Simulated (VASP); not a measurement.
# Hf2C (R-3m) in VASP: a series of runs

Runs on Hf2C. Level: PBE. Tasks: single point, relaxation of cell and atoms.

Program: VASP 6.6.1. These are calculated values, not measurements. Logs are shortened: lines on timing, memory, paths and dates and some standing lists are left out, and cuts for length are marked.

### Step 1. The cell of the first run

The structure is trigonal, space group R-3m (No. 166). The conventional cell has a = 3.291 Å, b = 3.291 Å, c = 15.774 Å, α = 90.00°, β = 90.00°, γ = 120.00°. Within 3.0 Å of Hf (site symmetry 3m) lie 3 C at 2.27 Å. C (site symmetry -3m) has 6 Hf at 2.27 Å within 3.0 Å.

### Step 2. Single point, PBE

The input, INCAR:

```
PREC = Accurate ; ENCUT = 520
EDIFF = 1E-7 ; ISMEAR = 0
SIGMA = 0.1 ; LREAL = False
LASPH = True ; NELM = 80
ALGO = Normal ; ISIF = 2
LWAVE = False ; LCHARG = True
GGA = PE ; LELF = True
LVHAR = True ; NBANDS = 19
```

The input, KPOINTS:

```
regular mesh
0
Gamma
  9 9 9
```

The input, POSCAR:

```
Hf2C
1.0
    1.6456591874      0.9501217748      5.2580359639
   -1.6456591874      0.9501217748      5.2580359639
    0.0000000000     -1.9002435496      5.2580359639
Hf C
2 1
Direct
    0.2457694018      0.2457694018      0.2457694018
    0.7542305982      0.7542305982      0.7542305982
    0.5000000000      0.5000000000      0.5000000000
```

Potentials or basis: VASP PAW PBE potentials, release 64 (Hf_pv, C).

The run is started by

```
cat potpaw_PBE.64/Hf_pv/POTCAR potpaw_PBE.64/C/POTCAR > POTCAR
mpirun -np 1 vasp_std > vasp.out
```

OUTCAR:

```text
PREC = Accurate
   ENCUT = 520
   EDIFF = 1E-7
   ISMEAR = 0
   LREAL = False
   LASPH = True
   NELM = 80
   ISIF = 2
   GGA = PE

 ion  position               nearest neighbor table
   1  0.246  0.246  0.246-   3 2.27   3 2.27   3 2.27   2 3.14   2 3.14   2 3.14   2 3.35   2 3.35
                             2 3.35
   2  0.754  0.754  0.754-   3 2.27   3 2.27   3 2.27   1 3.14   1 3.14   1 3.14   1 3.35   1 3.35
                             1 3.35
   3  0.500  0.500  0.500-   1 2.27   2 2.27   1 2.27   1 2.27   2 2.27   2 2.27

  LATTYP: Found a trigonal (rhomboedric) cell.
 ALAT       =     5.5908736120
 COS(alpha) =     0.8267192002

  Lattice vectors:

 A1 = (   1.6456591874,   0.9501217748,   5.2580359639)
 A2 = (  -1.6456591874,   0.9501217748,   5.2580359639)
 A3 = (   0.0000000000,  -1.9002435496,   5.2580359639)

Analysis of symmetry for initial positions (statically):
=====================================================================
 Subroutine PRICEL returns:
 Original cell was already a primitive cell.

 Routine SETGRP: Setting up the symmetry group for a
 trigonal (rhombohedral) supercell.

 Subroutine GETGRP returns: Found 12 space group operations
 (whereof 12 operations were pure point group operations)
 out of a pool of 12 trial point group operations.

The static configuration has the point symmetry D_3d.

Analysis of symmetry for dynamics (positions and initial velocities):
=====================================================================
 Subroutine PRICEL returns:
 Original cell was already a primitive cell.

 Routine SETGRP: Setting up the symmetry group for a
 trigonal (rhombohedral) supercell.

 Subroutine GETGRP returns: Found 12 space group operations
 (whereof 12 operations were pure point group operations)
 out of a pool of 12 trial point group operations.

The dynamic configuration has the point symmetry D_3d.

 Subroutine INISYM returns: Found 12 space group operations
 (whereof 12 operations are pure point group operations),
 and found     1 'primitive' translations

----------------------------------------------------------------------------------------

                                     Primitive cell

  volume of cell :      49.3281

  direct lattice vectors                    reciprocal lattice vectors
     1.645659187  0.950121775  5.258035964     0.303829617  0.175416111  0.063395027
    -1.645659187  0.950121775  5.258035964    -0.303829617  0.175416111  0.063395027
     0.000000000 -1.900243550  5.258035964     0.000000000 -0.350832222  0.063395027

  length of vectors
     5.590873612  5.590873612  5.590873612     0.356513923  0.356513923  0.356513923

  position of ions in fractional coordinates (direct lattice)
     0.245769402  0.245769402  0.245769402
     0.754230598  0.754230598  0.754230598
     0.500000000  0.500000000  0.500000000

  ion indices of the primitive-cell ions
   primitive index   ion index
                 1           1
                 2           2
                 3           3

----------------------------------------------------------------------------------------

 KPOINTS: regular mesh

Automatic generation of k-mesh.
 Grid dimensions read from file:
 generate k-points for:    9    9    9

 Generating k-lattice:

  Cartesian coordinates                     Fractional coordinates (reciprocal lattice)
     0.033758846  0.019490679  0.007043892     0.111111111  0.000000000 -0.000000000
    -0.033758846  0.019490679  0.007043892     0.000000000  0.111111111 -0.000000000
     0.000000000 -0.038981358  0.007043892    -0.000000000 -0.000000000  0.111111111

  Length of vectors
     0.039612658  0.039612658  0.039612658

  Shift w.r.t. Gamma in fractional coordinates (k-lattice)
     0.000000000  0.000000000  0.000000000

 Subroutine IBZKPT returns following result:
 ===========================================

 Found     85 irreducible k-points:

 Following reciprocal coordinates:
            Coordinates               Weight
  0.000000  0.000000  0.000000      1.000000
  0.111111  0.000000  0.000000      6.000000
  0.222222  0.000000 -0.000000      6.000000
  0.333333 -0.000000  0.000000      6.000000
  0.444444  0.000000 -0.000000      6.000000
  0.111111  0.111111 -0.000000      6.000000
[... 16 lines left out ...]
 -0.333333  0.333333  0.000000      6.000000
  0.444444  0.444444 -0.000000      6.000000
 [... further k-points ...]
   k-points           NKPTS =     85   k-points in BZ     NKDIM =     85   number of bands    NBANDS=     19
   number of dos      NEDOS =    301   number of ions     NIONS =      3
   total plane-waves  NPLWV =  74088
   dimension x,y,z NGX =    42 NGY =   42 NGZ =   42
   dimension x,y,z NGXF=    84 NGYF=   84 NGZF=   84
   ions per type =               2   1
   NGX,Y,Z   is equivalent  to a cutoff of  12.49, 12.49, 12.49 a.u.
   NGXF,Y,Z  is equivalent  to a cutoff of  24.98, 24.98, 24.98 a.u.
 SYSTEM =  unknown system
   PREC   = accura    normal or accurate (medium, high low for compatibility)
   ISTART =      0    job   : 0-new  1-cont  2-samecut
   ICHARG =      2    charge: 1-file 2-atom 10-const
   ISPIN  =      1    spin polarized calculation?
   LNONCOLLINEAR =      F non collinear calculations
   LSORBIT =      F    spin-orbit coupling
   LASPH  =      T    aspherical Exc in radial PAW
   ENCUT  =  520.0 eV  38.22 Ry    6.18 a.u.  10.40 10.40 10.40*2*pi/ulx,y,z
   NELM   =     80;   NELMIN=  2; NELMDL= -5     # of ELM steps
   EDIFF  = 0.1E-06   stopping-criterion for ELM
   LREAL  =      F    real-space projection
   EDIFFG = 0.1E-05   stopping-criterion for IOM
   NSW    =      0    number of steps for IOM
   IBRION =     -1    ionic relax: 0-MD 1-quasi-New 2-CG
   NFREE  =      0    steps in history (QN), initial steepest desc. (CG)
   ISIF   =      2    stress and relaxation
   ISYM   =      2    0-nonsym 1-usesym 2-fastsym
   POTIM  = 0.5000    time-step for ionic-motion
   TEBEG  =    0.0;   TEEND  =   0.0 temperature during run
   PSTRESS=    0.0 pullay stress
   NELECT =      24.0000    total number of electrons
   NUPDOWN=      -1.0000    fix difference up-down
   EMIN   =  10.00;   EMAX   =-10.00  energy-range for DOS
   EFERMI =   0.00;   METHOD = LEGACY
   ISMEAR =     0;   SIGMA  =   0.10  broadening in eV -4-tet -1-fermi 0-gaus
   EFERMI_NEDOS =   21; number of points for ismear=-14 and -15
   IALGO  =     38    algorithm
   IMIX   =      4    mixing-type and parameters
     AMIX     =   0.40;   BMIX     =  1.00
     AMIX_MAG =   1.60;   BMIX_MAG =  1.00
  volume/ion in A,a.u.               =      16.44       110.96
  Fermi-wavevector in a.u.,A,eV,Ry     =   1.287599  2.433209 22.557247  1.657911
  Thomas-Fermi vector in A             =   2.419603
   LORBIT       =      0    0 simple, 1 ext, 2 COOP (PROOUT), +10 PAW based schemes
   GGA     = PE    functional components
   LHFCALC =     F    Hartree Fock is set to
   AEXX    =    0.0000 exact exchange contribution
   IVDW    =     0    specifies the selected vdW correction
   LEPSILON=     F    determine dielectric tensor
   LRPA    =     F    only Hartree local field effects (RPA)
 non-spin polarized calculation
 Gauss-broadening in eV      SIGMA  =   0.10
  energy-cutoff  :      520.00
  volume of cell :       49.33
 maximum number of plane-waves:      1341
 NGX is ok and might be reduce to    42
   NGX = 21   NGY = 21   NGZ = 21

 number of electron      23.9999999 magnetization

 Free energy of the ion-electron system (eV)
  ---------------------------------------------------
  ext. energy  EPLUGINS =         0.00000000
  ---------------------------------------------------
  free energy    TOTEN  =       -31.07707217 eV

  energy without entropy =      -31.06894506  energy(sigma->0) =      -31.07300862

 E-fermi :   5.2669     XC(G=0): -11.5811

 val. band max:        5.2632743484   @ k =   0.4444   0.4444   0.4444
 cond. band min:       5.2793078876   @ k =   0.4444   0.1111  -0.0000
 fundamental gap:      0.0160335392
 Fermi energy:         5.2669426603

 k-point     1 :       0.0000    0.0000    0.0000
  band No.  band energies     occupation
      1     -25.4892      2.00000
      2     -24.8450      2.00000
      3     -24.8450      2.00000
      4     -24.7713      2.00000
      5     -24.7521      2.00000
      6     -24.7521      2.00000
[... 11 lines left out ...]
     18      10.1183      0.00000
     19      10.1183      0.00000

 k-point     2 :       0.1111    0.0000    0.0000
  band No.  band energies     occupation
      1     -25.4620      2.00000
      2     -24.9022      2.00000
      3     -24.8579      2.00000
      4     -24.8107      2.00000
      5     -24.7815      2.00000
      6     -24.7652      2.00000
[... 11 lines left out ...]
     18      10.2455      0.00000
     19      10.5513      0.00000

 k-point     3 :       0.2222    0.0000   -0.0000
  band No.  band energies     occupation
      1     -25.3889      2.00000
      2     -25.0418      2.00000
      3     -24.9518      2.00000
      4     -24.8905      2.00000
      5     -24.8183      2.00000
      6     -24.7985      2.00000
[... 11 lines left out ...]
     18      10.2148      0.00000
     19      11.5538      0.00000

 k-point     4 :       0.3333   -0.0000    0.0000
  band No.  band energies     occupation
      1     -25.3065      2.00000
      2     -25.1916      2.00000
      3     -25.0880      2.00000
      4     -24.9271      2.00000
      5     -24.8831      2.00000
      6     -24.8362      2.00000
[... 407 lines left out ...]
     18      11.1722      0.00000
     19      11.8297      0.00000

 k-point    23 :      -0.3333    0.3333    0.0000
  band No.  band energies     occupation
      1     -25.2884      2.00000
      2     -25.2227      2.00000
      3     -25.2153      2.00000
      4     -25.0545      2.00000
      5     -24.9301      2.00000
      6     -24.8958      2.00000
[... 11 lines left out ...]
     18      11.5982      0.00000
     19      11.9999      0.00000

 k-point    24 :       0.4444    0.4444   -0.0000
  band No.  band energies     occupation
      1     -25.4151      2.00000
      2     -25.3722      2.00000
      3     -24.9986      2.00000
      4     -24.9903      2.00000
      5     -24.8465      2.00000
      6     -24.8114      2.00000
[... 11 lines left out ...]
     18      11.5065      0.00000
     19      11.7683      0.00000

 [... further k-points ...]

------------------------ aborting loop because EDIFF is reached ----------------------------------------

  FORCE on cell =-STRESS in cart. coord.  units (eV):
  Direction    XX          YY          ZZ          XY          YZ          ZX
  --------------------------------------------------------------------------------------
  -------------------------------------------------------------------------------------
  Total       -0.1787011     -0.1787011     -0.1514677      0.0000000      0.0000000     -0.0000000
  in kB       -5.8042191     -5.8042191     -4.9196764      0.0000000      0.0000000     -0.0000000
  external PRESSURE =      -5.5093716 kB  Pullay stress =       0.0000000 kB

 VOLUME and BASIS-vectors are now :
 -----------------------------------------------------------------------------
  energy-cutoff  :      520.00
  volume of cell :       49.33
      direct lattice vectors                 reciprocal lattice vectors
     1.645659187  0.950121775  5.258035964     0.303829617  0.175416111  0.063395027
    -1.645659187  0.950121775  5.258035964    -0.303829617  0.175416111  0.063395027
     0.000000000 -1.900243550  5.258035964     0.000000000 -0.350832222  0.063395027

 POSITION                                       TOTAL-FORCE (eV/Angst)
 -----------------------------------------------------------------------------------
      0.00000      0.00000      3.87679        -0.000000      0.000000     -0.071042
      0.00000      0.00000     11.89731        -0.000000     -0.000000      0.071042
      0.00000      0.00000      7.88705         0.000000     -0.000000      0.000000
 -----------------------------------------------------------------------------------
    total drift:                                0.000000      0.000000     -0.000000

  FREE ENERGIE OF THE ION-ELECTRON SYSTEM (eV)
  ---------------------------------------------------
  free  energy   TOTEN  =       -31.0770721732 eV

  energy  without entropy=      -31.0689450611  energy(sigma->0) =      -31.07300862
```

It took 7.2 min on 1 thread of Intel Xeon 8259CL, shared host; peak memory 0.27 GiB.

What came out:

| Quantity | Value |
| --- | --- |
| Free energy | -31.0771 eV |
| Pressure | -0.6 GPa |
| Largest force | 0.071 eV/Å |
| Band gap on the k mesh | zero (bands 12 and 13 overlap by 1.27 eV) |

Forces on the atoms (eV/Å):
```
Hf   0.000  0.000 -0.071
Hf   0.000  0.000  0.071
C    0.000  0.000  0.000
```

Caveat: spin-orbit coupling is left out, which moves the levels of the heavy elements.

[end of part 1 of 2]

The gap in the log of VASP goes by the Fermi energy; the results here count the filled bands.